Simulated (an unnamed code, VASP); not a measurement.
# One calculation of ZrTiTe4, two programs

File INCAR:

```
ALGO = Normal
EDIFF = 1E-6
ENCUT = 400
GGA = PE
GGA_COMPAT = F
ISIF = 2
ISMEAR = 0
LASPH = T
LCHARG = F
LREAL = F
LWAVE = F
NBANDS = 33
NELM = 120
NELMDL = -8
PREC = Accurate
SIGMA = 0.05
```

The input KPOINTS:

```
k-points
0
Gamma
  10 18 1
```

Contents of POSCAR:

```
ZrTiTe4
1.0
    6.7925548900      0.0000000000      0.0000000000
    0.0000000000      3.9248841800      0.0000000000
    0.0000000000      0.0000000000     16.5115541600
Zr Ti Te
1 1 4
Direct
    0.0000000000      0.5000000000      0.5000000000
    0.5000000000      0.0000000000      0.5000000000
    0.3439154100      0.5000000000      0.6027638200
    0.6560845900      0.5000000000      0.3972361800
    0.8232108300      0.0000000000      0.6063362700
    0.1767891700      0.0000000000      0.3936637300
```

Input for the unnamed code:

```yaml
crystal:
  lattice:
    - [6.79255489, 0.0, 0.0]
    - [0.0, 3.92488418, 0.0]
    - [0.0, 0.0, 16.51155416]
  atoms:
    - { symbol: Zr, position: [0.0, 0.5, 0.5] }
    - { symbol: Ti, position: [0.5, 0.0, 0.5] }
    - { symbol: Te, position: [0.34391541, 0.5, 0.60276382] }
    - { symbol: Te, position: [0.65608459, 0.5, 0.39723618] }
    - { symbol: Te, position: [0.82321083, 0.0, 0.60633627] }
    - { symbol: Te, position: [0.17678917, 0.0, 0.39366373] }
basis:
  ecutwfc: 420
kpoints:
  mp_grid: { grid: [10, 18, 1] }
hamiltonian:
  xc: pbe
scf:
  occupations: { method: gaussian, width: 0.05 }
output:
  forces: true
  eigenvalues: true
  eigenstates:
    nscf_kmesh: { grid: [24, 40, 1] }
    top_band: c6
    de_dk: true
    localisation: true
checkpoint:
  write: ck
  compress: false
  write_wavefunctions: false
  write_every: 100000
```

Alike in both runs: task single point; functional PBE; k mesh 10 × 18 × 1; occupations gaussian, width 0.05 eV; no spin polarisation.

|  | VASP | unnamed code |
| --- | --- | --- |
| version | VASP 6.6.1 | unnamed code |
| potentials or method | VASP PAW PBE potentials, release 64 (Zr_sv, Ti_sv, Te), cutoff 400 eV | scalar-relativistic, plane waves, PAW |
| valence electrons in the cell | 48 | 88 |

```csv
,VASP,unnamed code,unnamed code less VASP
rms of the force components (eV/Å),0.080,0.074,-0.0056
```

Atom by atom the forces differ by 0.006 eV/Å (rms over components). VASP's potentials hold 48 valence electrons a cell and the unnamed code's 88, so a difference there can come from the potentials and not from the codes.

Spin-orbit coupling is off throughout.

Run times:

|  | unnamed code | VASP |
| --- | --- | --- |
| wall time | 178 s | not given |
| run on | 2 threads | 1 core |
| processor | Intel Xeon Platinum 8375C (Ice Lake) | Intel Xeon 8259CL |
| launch command | `dft run input.yaml --threads 2 --pin off --max-ram 5120MiB --backend cpu --events-out ev --progress --plain --runs-dir out` | `mpirun -np 1 vasp_std > vasp.out` |

Each run was timed once on a shared host, so it is rough. A run may also have computed things that aren't shown. The unnamed code was a development build. These times show the scale of the cost.
